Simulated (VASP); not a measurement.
# LaTe (Fm-3m) in VASP: further runs

LaTe is run at these levels: LDA; tasks: electric field gradients.

Everything below comes from runs of VASP 6.6.1. Logs are shortened: lines on timing, memory, paths and dates and some standing lists are left out, and cuts for length are marked.

**1. The cell of the first run**

Symmetry: Fm-3m, No. 225, cubic system. Conventional cell: a = 6.422 Å, b = 6.422 Å, c = 6.422 Å, α = 90.00°, β = 90.00°, γ = 90.00°. La (site symmetry m-3m) has 6 Te at 3.21 Å within 4.2 Å. Within 4.2 Å of Te (site symmetry m-3m) lie 6 La at 3.21 Å.

**2. Electric field gradients, LDA**

The input, INCAR:

```
PREC = Accurate
ENCUT = 520
EDIFF = 1E-8
ISMEAR = -1
SIGMA = 0.08
LREAL = False
LASPH = True
NELM = 80
ALGO = Normal
ISIF = 2
LWAVE = False
LCHARG = False
GGA = CA
LEFG = True
NBANDS = 16
```

The input, KPOINTS:

```
regular mesh
0
Gamma
  10 10 10
```

The input, POSCAR:

```
LaTe
1.0
    0.0000000000      3.2110000000      3.2110000000
    3.2110000000      0.0000000000      3.2110000000
    3.2110000000      3.2110000000      0.0000000000
La Te
1 1
Direct
    0.0000000000      0.0000000000      0.0000000000
    0.5000000000      0.5000000000      0.5000000000
```

Potentials or basis: VASP PAW LDA potentials, release 64 (La, Te).

The run is started by

```console
cat potpaw_LDA.64/La/POTCAR potpaw_LDA.64/Te/POTCAR > POTCAR
mpirun -np 1 vasp_std > vasp.out
```

OUTCAR:

```text
PREC = Accurate
   ENCUT = 520
   EDIFF = 1E-8
   ISMEAR = -1
   LREAL = False
   LASPH = True
   NELM = 80
   ISIF = 2
   GGA = CA

 ion  position               nearest neighbor table
   1  0.000  0.000  0.000-   2 3.21   2 3.21   2 3.21   2 3.21   2 3.21   2 3.21
   2  0.500  0.500  0.500-   1 3.21   1 3.21   1 3.21   1 3.21   1 3.21   1 3.21

  LATTYP: Found a face centered cubic cell.
 ALAT       =     6.4220000000

  Lattice vectors:

 A1 = (   0.0000000000,   3.2110000000,   3.2110000000)
 A2 = (   3.2110000000,   0.0000000000,   3.2110000000)
 A3 = (   3.2110000000,   3.2110000000,   0.0000000000)

Analysis of symmetry for initial positions (statically):
=====================================================================
 Subroutine PRICEL returns:
 Original cell was already a primitive cell.

 Routine SETGRP: Setting up the symmetry group for a
 face centered cubic supercell.

 Subroutine GETGRP returns: Found 48 space group operations
 (whereof 48 operations were pure point group operations)
 out of a pool of 48 trial point group operations.

The static configuration has the point symmetry O_h .

Analysis of symmetry for dynamics (positions and initial velocities):
=====================================================================
 Subroutine PRICEL returns:
 Original cell was already a primitive cell.

 Routine SETGRP: Setting up the symmetry group for a
 face centered cubic supercell.

 Subroutine GETGRP returns: Found 48 space group operations
 (whereof 48 operations were pure point group operations)
 out of a pool of 48 trial point group operations.

The dynamic configuration has the point symmetry O_h .

 Subroutine INISYM returns: Found 48 space group operations
 (whereof 48 operations are pure point group operations),
 and found     1 'primitive' translations

----------------------------------------------------------------------------------------

                                     Primitive cell

  volume of cell :      66.2142

  direct lattice vectors                    reciprocal lattice vectors
     0.000000000  3.211000000  3.211000000    -0.155714731  0.155714731  0.155714731
     3.211000000  0.000000000  3.211000000     0.155714731 -0.155714731  0.155714731
     3.211000000  3.211000000  0.000000000     0.155714731  0.155714731 -0.155714731

  length of vectors
     4.541039749  4.541039749  4.541039749     0.269705825  0.269705825  0.269705825

  position of ions in fractional coordinates (direct lattice)
     0.000000000  0.000000000  0.000000000
     0.500000000  0.500000000  0.500000000

  ion indices of the primitive-cell ions
   primitive index   ion index
                 1           1
                 2           2

----------------------------------------------------------------------------------------

 KPOINTS: regular mesh

Automatic generation of k-mesh.
 Grid dimensions read from file:
 generate k-points for:   10   10   10

 Generating k-lattice:

  Cartesian coordinates                     Fractional coordinates (reciprocal lattice)
    -0.015571473  0.015571473  0.015571473     0.100000000  0.000000000  0.000000000
     0.015571473 -0.015571473  0.015571473     0.000000000  0.100000000  0.000000000
     0.015571473  0.015571473 -0.015571473     0.000000000  0.000000000  0.100000000

  Length of vectors
     0.026970582  0.026970582  0.026970582

  Shift w.r.t. Gamma in fractional coordinates (k-lattice)
     0.000000000  0.000000000  0.000000000

 Subroutine IBZKPT returns following result:
 ===========================================

 Found     47 irreducible k-points:

 Following reciprocal coordinates:
            Coordinates               Weight
  0.000000  0.000000  0.000000      1.000000
  0.100000  0.000000  0.000000      8.000000
  0.200000  0.000000  0.000000      8.000000
  0.300000  0.000000  0.000000      8.000000
  0.400000  0.000000  0.000000      8.000000
  0.500000  0.000000  0.000000      4.000000
[... 16 lines left out ...]
  0.300000  0.300000  0.000000      6.000000
  0.400000  0.300000  0.000000     24.000000
 [... further k-points ...]
   k-points           NKPTS =     47   k-points in BZ     NKDIM =     47   number of bands    NBANDS=     16
   number of dos      NEDOS =    301   number of ions     NIONS =      2
   total plane-waves  NPLWV =  46656
   dimension x,y,z NGX =    36 NGY =   36 NGZ =   36
   dimension x,y,z NGXF=    72 NGYF=   72 NGZF=   72
   ions per type =               1   1
   NGX,Y,Z   is equivalent  to a cutoff of  13.18, 13.18, 13.18 a.u.
   NGXF,Y,Z  is equivalent  to a cutoff of  26.36, 26.36, 26.36 a.u.
 SYSTEM =  unknown system
   PREC   = accura    normal or accurate (medium, high low for compatibility)
   ISTART =      0    job   : 0-new  1-cont  2-samecut
   ICHARG =      2    charge: 1-file 2-atom 10-const
   ISPIN  =      1    spin polarized calculation?
   LNONCOLLINEAR =      F non collinear calculations
   LSORBIT =      F    spin-orbit coupling
   LASPH  =      T    aspherical Exc in radial PAW
   ENCUT  =  520.0 eV  38.22 Ry    6.18 a.u.   8.44  8.44  8.44*2*pi/ulx,y,z
   NELM   =     80;   NELMIN=  2; NELMDL= -5     # of ELM steps
   EDIFF  = 0.1E-07   stopping-criterion for ELM
   LREAL  =      F    real-space projection
   EDIFFG = 0.1E-06   stopping-criterion for IOM
   NSW    =      0    number of steps for IOM
   IBRION =     -1    ionic relax: 0-MD 1-quasi-New 2-CG
   NFREE  =      0    steps in history (QN), initial steepest desc. (CG)
   ISIF   =      2    stress and relaxation
   ISYM   =      2    0-nonsym 1-usesym 2-fastsym
   POTIM  = 0.5000    time-step for ionic-motion
   TEBEG  =    0.0;   TEEND  =   0.0 temperature during run
   PSTRESS=    0.0 pullay stress
   NELECT =      17.0000    total number of electrons
   NUPDOWN=      -1.0000    fix difference up-down
   EMIN   =  10.00;   EMAX   =-10.00  energy-range for DOS
   EFERMI =   0.00;   METHOD = LEGACY
   ISMEAR =    -1;   SIGMA  =   0.08  broadening in eV -4-tet -1-fermi 0-gaus
   EFERMI_NEDOS =   21; number of points for ismear=-14 and -15
   IALGO  =     38    algorithm
   IMIX   =      4    mixing-type and parameters
     AMIX     =   0.40;   BMIX     =  1.00
     AMIX_MAG =   1.60;   BMIX_MAG =  1.00
  volume/ion in A,a.u.               =      33.11       223.42
  Fermi-wavevector in a.u.,A,eV,Ry     =   1.040497  1.966254 14.730130  1.082634
  Thomas-Fermi vector in A             =   2.175075
   LORBIT       =      0    0 simple, 1 ext, 2 COOP (PROOUT), +10 PAW based schemes
   GGA     = CA    functional components
   LHFCALC =     F    Hartree Fock is set to
   AEXX    =    0.0000 exact exchange contribution
   IVDW    =     0    specifies the selected vdW correction
   LEPSILON=     F    determine dielectric tensor
   LRPA    =     F    only Hartree local field effects (RPA)
 non-spin polarized calculation
  energy-cutoff  :      520.00
  volume of cell :       66.21
 maximum number of plane-waves:      1807
 NGX is ok and might be reduce to    36

 number of electron      16.9999999 magnetization

 Free energy of the ion-electron system (eV)
  ---------------------------------------------------
  ext. energy  EPLUGINS =         0.00000000
  ---------------------------------------------------
  free energy    TOTEN  =       -12.62231547 eV

  energy without entropy =      -12.58998847  energy(sigma->0) =      -12.60615197

 E-fermi :   8.2341     XC(G=0):  -9.7834

 val. band max:        8.2186132945   @ k =   0.0000   0.0000   0.0000
 cond. band min:       8.2356878321   @ k =  -0.1000   0.1000   0.0000
 fundamental gap:      0.0170745376
 Fermi energy:         8.2341407239

 k-point     1 :       0.0000    0.0000    0.0000
  band No.  band energies     occupation
      1     -25.0356      2.00000
      2      -8.7422      2.00000
      3      -8.7422      2.00000
      4      -8.7422      2.00000
      5      -4.1007      2.00000
      6       5.9528      2.00000
[... 8 lines left out ...]
     15       9.6508      0.00000
     16       9.6508      0.00000
[... 419 lines left out ...]
 k-point    24 :       0.4000    0.3000    0.0000
  band No.  band energies     occupation
      1     -25.0097      2.00000
      2      -9.0373      2.00000
      3      -8.8444      2.00000
      4      -8.8329      2.00000
      5      -3.5773      2.00000
      6       4.0350      2.00000
[... 8 lines left out ...]
     15       9.6920      0.00000
     16       9.8502      0.00000

 [... further k-points ...]

------------------------ aborting loop because EDIFF is reached ----------------------------------------

  FORCE on cell =-STRESS in cart. coord.  units (eV):
  Direction    XX          YY          ZZ          XY          YZ          ZX
  --------------------------------------------------------------------------------------
  -------------------------------------------------------------------------------------
  Total       -0.8790272     -0.8790272     -0.8790272     -0.0000000     -0.0000000     -0.0000000
  in kB      -21.2697309    -21.2697309    -21.2697309     -0.0000000     -0.0000000     -0.0000000
  external PRESSURE =     -21.2697309 kB  Pullay stress =       0.0000000 kB

 VOLUME and BASIS-vectors are now :
 -----------------------------------------------------------------------------
  energy-cutoff  :      520.00
  volume of cell :       66.21
      direct lattice vectors                 reciprocal lattice vectors
     0.000000000  3.211000000  3.211000000    -0.155714731  0.155714731  0.155714731
     3.211000000  0.000000000  3.211000000     0.155714731 -0.155714731  0.155714731
     3.211000000  3.211000000  0.000000000     0.155714731  0.155714731 -0.155714731

 POSITION                                       TOTAL-FORCE (eV/Angst)
 -----------------------------------------------------------------------------------
      0.00000      0.00000      0.00000        -0.000000     -0.000000     -0.000000
      3.21100      3.21100      3.21100         0.000000      0.000000      0.000000
 -----------------------------------------------------------------------------------
    total drift:                                0.000000      0.000000      0.000000

  FREE ENERGIE OF THE ION-ELECTRON SYSTEM (eV)
  ---------------------------------------------------
  free  energy   TOTEN  =       -12.6223154684 eV

  energy  without entropy=      -12.5899884689  energy(sigma->0) =      -12.60615197

 Electric field gradients (V/A^2)
---------------------------------------------------------------------
 ion       V_xx      V_yy      V_zz      V_xy      V_xz      V_yz
---------------------------------------------------------------------
   1      -0.000    -0.000    -0.000    -0.000    -0.000    -0.000
   2       0.000     0.000    -0.000    -0.000    -0.000    -0.000
---------------------------------------------------------------------

 Electric field gradients after diagonalization (V/A^2)
 (convention: |V_zz| > |V_xx| > |V_yy|)
----------------------------------------------------------------------
 ion       V_xx      V_yy      V_zz     asymmetry (V_yy - V_xx)/ V_zz
----------------------------------------------------------------------
   1       0.000     0.000    -0.000       0.000
   2       0.000     0.000    -0.000       0.000
----------------------------------------------------------------------

           NMR quadrupolar parameters

 Cq : quadrupolar parameter    Cq=e*Q*V_zz/h
 eta: asymmetry parameters     (V_yy - V_xx)/ V_zz
 Q  : nuclear electric quadrupole moment in mb (millibarn)
----------------------------------------------------------------------
 ion       Cq(MHz)       eta       Q (mb)
----------------------------------------------------------------------
   1      -0.000       0.000       1.000
   2      -0.000       0.000       1.000
----------------------------------------------------------------------
```

It took 2.1 min on 1 thread of Intel Xeon 8481C, shared host; peak memory 0.22 GiB.

What came out:

```
Free energy                             : -12.6223 eV
Pressure                                : -2.1 GPa
Band gap on the k mesh                  : zero (an odd number of electrons rules out a gap without spin polarisation)
Largest electric field gradient by atom : under 0.05 V/Å² on every atom
```

Caveat: spin-orbit coupling is left out, which moves the levels of the heavy elements; an odd number of electrons without spin polarisation forces a metal; a magnetic or distorted state may lie lower.

**3. Electric field gradients, LDA (32.78 Å³/atom)**

This run uses another cell than the first one, of 32.78 Å³/atom.

The input, INCAR:

```
PREC     = Accurate       # precision mode
ENCUT    = 520            # plane-wave cutoff, eV
EDIFF    = 1E-8           # SCF threshold, eV
ISMEAR   = -1             # smearing method
SIGMA    = 0.08           # smearing width, eV
LREAL    = F              # projectors in reciprocal space
LASPH    = T              # aspherical terms in the spheres
NELM     = 80             # most SCF steps
ALGO     = Normal         # electronic algorithm
ISIF     = 2              # what is computed and relaxed
LWAVE    = F              # write WAVECAR
LCHARG   = F              # write CHGCAR
GGA      = CA             # functional
LEFG     = T            
NBANDS   = 16             # bands
```

KPOINTS is that of step 2.

The input, POSCAR:

```
LaTe
1.0
    0.0000000000      3.2002607894      3.2002607894
    3.2002607894      0.0000000000      3.2002607894
    3.2002607894      3.2002607894      0.0000000000
La Te
1 1
Direct
    0.0000000000      0.0000000000      0.0000000000
    0.5000000000      0.5000000000      0.5000000000
```

Potentials or basis: VASP PAW LDA potentials, release 64 (La, Te).

The run is started by

```console
cat potpaw_LDA.64/La/POTCAR potpaw_LDA.64/Te/POTCAR > POTCAR
mpirun -np 1 vasp_std > vasp.out
```

OUTCAR:

```text
PREC = Accurate
   ENCUT = 520
   EDIFF = 1E-8
   ISMEAR = -1
   LREAL = F
   LASPH = T
   NELM = 80
   ISIF = 2
   GGA = CA

 ion  position               nearest neighbor table
   1  0.000  0.000  0.000-   2 3.20   2 3.20   2 3.20   2 3.20   2 3.20   2 3.20
   2  0.500  0.500  0.500-   1 3.20   1 3.20   1 3.20   1 3.20   1 3.20   1 3.20

  LATTYP: Found a face centered cubic cell.
 ALAT       =     6.4005215788

  Lattice vectors:

 A1 = (   0.0000000000,   3.2002607894,   3.2002607894)
 A2 = (   3.2002607894,   0.0000000000,   3.2002607894)
 A3 = (   3.2002607894,   3.2002607894,   0.0000000000)

Analysis of symmetry for initial positions (statically):
=====================================================================
 Subroutine PRICEL returns:
 Original cell was already a primitive cell.

 Routine SETGRP: Setting up the symmetry group for a
 face centered cubic supercell.

 Subroutine GETGRP returns: Found 48 space group operations
[... 643 lines left out ...]
  volume of cell :       65.55
      direct lattice vectors                 reciprocal lattice vectors
     0.000000000  3.200260789  3.200260789    -0.156237267  0.156237267  0.156237267
     3.200260789  0.000000000  3.200260789     0.156237267 -0.156237267  0.156237267
     3.200260789  3.200260789  0.000000000     0.156237267  0.156237267 -0.156237267

 POSITION                                       TOTAL-FORCE (eV/Angst)
 -----------------------------------------------------------------------------------
      0.00000      0.00000      0.00000         0.000000      0.000000      0.000000
      3.20026      3.20026      3.20026        -0.000000     -0.000000     -0.000000
 -----------------------------------------------------------------------------------
    total drift:                                0.000000      0.000000      0.000000

  FREE ENERGIE OF THE ION-ELECTRON SYSTEM (eV)
  ---------------------------------------------------
  free  energy   TOTEN  =       -12.6298893002 eV

  energy  without entropy=      -12.5979735999  energy(sigma->0) =      -12.61393145

 Electric field gradients (V/A^2)
---------------------------------------------------------------------
 ion       V_xx      V_yy      V_zz      V_xy      V_xz      V_yz
---------------------------------------------------------------------
   1      -0.000    -0.000    -0.000    -0.000    -0.000    -0.000
   2      -0.000     0.000     0.000    -0.000    -0.000    -0.000
---------------------------------------------------------------------

 Electric field gradients after diagonalization (V/A^2)
 (convention: |V_zz| > |V_xx| > |V_yy|)
----------------------------------------------------------------------
 ion       V_xx      V_yy      V_zz     asymmetry (V_yy - V_xx)/ V_zz
----------------------------------------------------------------------
   1       0.000     0.000    -0.000       0.000
   2       0.000     0.000    -0.000       0.000
----------------------------------------------------------------------

           NMR quadrupolar parameters

 Cq : quadrupolar parameter    Cq=e*Q*V_zz/h
 eta: asymmetry parameters     (V_yy - V_xx)/ V_zz
 Q  : nuclear electric quadrupole moment in mb (millibarn)
----------------------------------------------------------------------
 ion       Cq(MHz)       eta       Q (mb)
----------------------------------------------------------------------
   1      -0.000       0.000       1.000
   2      -0.000       0.000       1.000
----------------------------------------------------------------------
```

OSZICAR:

```text
N       E                     dE             d eps       ncg     rms          rms(c)
DAV:   1     0.130636266843E+03    0.13064E+03   -0.57219E+03  1536   0.122E+03
DAV:   2     0.316934721979E+01   -0.12747E+03   -0.11372E+03  1840   0.193E+02
DAV:   3    -0.117910250055E+02   -0.14960E+02   -0.14604E+02  2056   0.972E+01
DAV:   4    -0.126876948490E+02   -0.89667E+00   -0.88914E+00  2640   0.184E+01
DAV:   5    -0.127168126035E+02   -0.29118E-01   -0.29057E-01  1992   0.303E+00    0.383E+00
DAV:   6    -0.126451903355E+02    0.71622E-01   -0.26314E-01  2448   0.442E+00    0.249E+00
DAV:   7    -0.126326136396E+02    0.12577E-01   -0.17036E-02  1920   0.734E-01    0.112E+00
DAV:   8    -0.126300678038E+02    0.25458E-02   -0.63191E-03  2616   0.437E-01    0.123E-01
DAV:   9    -0.126299112347E+02    0.15657E-03   -0.18946E-03  2416   0.221E-01    0.514E-02
DAV:  10    -0.126298931141E+02    0.18121E-04   -0.10471E-04  2472   0.784E-02    0.381E-02
DAV:  11    -0.126298898214E+02    0.32927E-05   -0.66299E-05  2600   0.515E-02    0.818E-03
DAV:  12    -0.126298894349E+02    0.38649E-06   -0.34671E-06  2640   0.149E-02    0.565E-03
DAV:  13    -0.126298893252E+02    0.10967E-06   -0.84636E-07  2632   0.744E-03    0.113E-03
DAV:  14    -0.126298893029E+02    0.22292E-07   -0.27408E-07  1984   0.221E-03    0.927E-04
DAV:  15    -0.126298893002E+02    0.27919E-08   -0.14945E-08  1704   0.962E-04
   1 F= -.12629889E+02 E0= -.12613931E+02  d E =-.319157E-01
```

It took 52 s on 1 thread of Intel Xeon 8481C, shared host; peak memory 0.22 GiB.

Results:

- Free energy: -12.6299 eV
- Pressure: -1.6 GPa
- Band gap on the k mesh: zero (an odd number of electrons rules out a gap without spin polarisation)
- Largest electric field gradient by atom: under 0.05 V/Å² on every atom

Caveat: spin-orbit coupling is left out, which moves the levels of the heavy elements; an odd number of electrons without spin polarisation forces a metal; a magnetic or distorted state may lie lower.

(Part 1 of 2 ends here.)

The gap in the log of VASP goes by the Fermi energy; the results here count the filled bands.